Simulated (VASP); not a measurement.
Wanted: the native input for a VASP 6.6.1 run.

| Property | Result |
| --- | --- |
| Task | single point |
| Functional | PBEsol |
| Potentials or basis | VASP PAW PBE potentials, release 64 (Hg) |
| Cutoff | 500 eV |
| k mesh | 5 × 5 × 5 |
| Occupations | fermi-dirac, width 0.1 eV |
| Spin | no spin polarisation |
| Dipole correction | no |
| Further INCAR settings | ALGO = Normal; EDIFF = 1e-06; NBANDS = 12 |

The structure of Hg lies in POSCAR:

```
Hg
1.0
    4.8502670000      0.0000000000      0.0000000000
    0.0000000000      4.8502670000      0.0000000000
    0.0000000000      0.0000000000      4.8502670000
Hg
1
Direct
    0.0000000000      0.0000000000      0.0000000000
```

The input as run:

INCAR

```
SYSTEM = Hg
PREC = Accurate
ENCUT = 500
EDIFF = 1E-6
ISMEAR = -1
SIGMA = 0.1
LREAL = .FALSE.
LASPH = .TRUE.
NELM = 120
ALGO = Normal
ISIF = 2
LWAVE = .FALSE.
LCHARG = .TRUE.
GGA = PS
LELF = .TRUE.
LVHAR = .TRUE.
NBANDS = 12
GGA_COMPAT = .FALSE.
```

KPOINTS

```
Automatic mesh
0
G
  5 5 5
  0 0 0
```

Potentials or basis: VASP PAW PBE potentials, release 64 (Hg).

Run with:

```sh
$ cat potpaw_PBE.64/Hg/POTCAR > POTCAR
$ mpirun -np 1 vasp_std > vasp.out
```

Results of the run:

```json
{
 "Pressure": "-0.1 GPa",
 "Band gap on the k mesh": "4.21 eV, indirect (least direct gap 4.85 eV)"
}
```

Caveat: the PAW data sets were made with another functional, which shifts forces and pressure a little; spin-orbit coupling is left out, which moves the levels of the heavy elements.

It took 16 s on 1 thread of Intel Xeon 8259CL (shared host), peak memory 0.2 GiB.
